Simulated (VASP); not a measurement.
A run of VASP 6.6.1 is set up as follows.

Contents of INCAR:

```
PREC = Accurate
ENCUT = 520
EDIFF = 1E-6
ISMEAR = -1
SIGMA = 0.02
LREAL = F
LASPH = T
NELM = 120
ALGO = Normal
ISIF = 2
LWAVE = F
LCHARG = T
LDIPOL = T
IDIPOL = 3
DIPOL = 0.5 0.5 0.309
GGA = PS
LELF = T
LVHAR = T
LVACPOTAV = T
NBANDS = 20
GGA_COMPAT = F
NELMDL = -8
```

The input KPOINTS:

```
Automatic mesh
0
Gamma
  6 6 1
```

The input POSCAR:

```
PbO2
1.0
    3.2266568574      0.0000000000      0.0000000000
   -1.6133284287      2.7943668078      0.0000000000
    0.0000000000      0.0000000000     29.1605373616
Pb O
1 2
Direct
    0.3333333333      0.6666666667      0.3086362877
    0.6666666667      0.3333333333      0.3521443905
    0.6666666667      0.3333333333      0.2651281850
```

Potentials or basis: VASP PAW PBE potentials, release 64 (Pb_d, O).

Launch:

```sh
$ cat potpaw_PBE.64/Pb_d/POTCAR potpaw_PBE.64/O/POTCAR > POTCAR
$ mpirun -np 1 vasp_std > vasp.out
```

Q: Predict the largest force.

A: 0.124 eV/Å.

Q: Predict the work function of the upper face.

A: 8.34 eV.

Forces in eV/Å, atoms in the order of the input:
```
Pb   0.000  0.000  0.000
O    0.000  0.000  0.124
O    0.000  0.000 -0.124
```

Caveat: the k points lie up to 0.37 Å⁻¹ apart; the PAW data sets were made with another functional, which shifts forces and pressure a little.

Time and hardware: the PBEsol single point behind this (3 atoms in its input) needed 26 s on one MPI rank of Intel Xeon 6975P-C (Granite Rapids). The host was shared, so the time is rough.
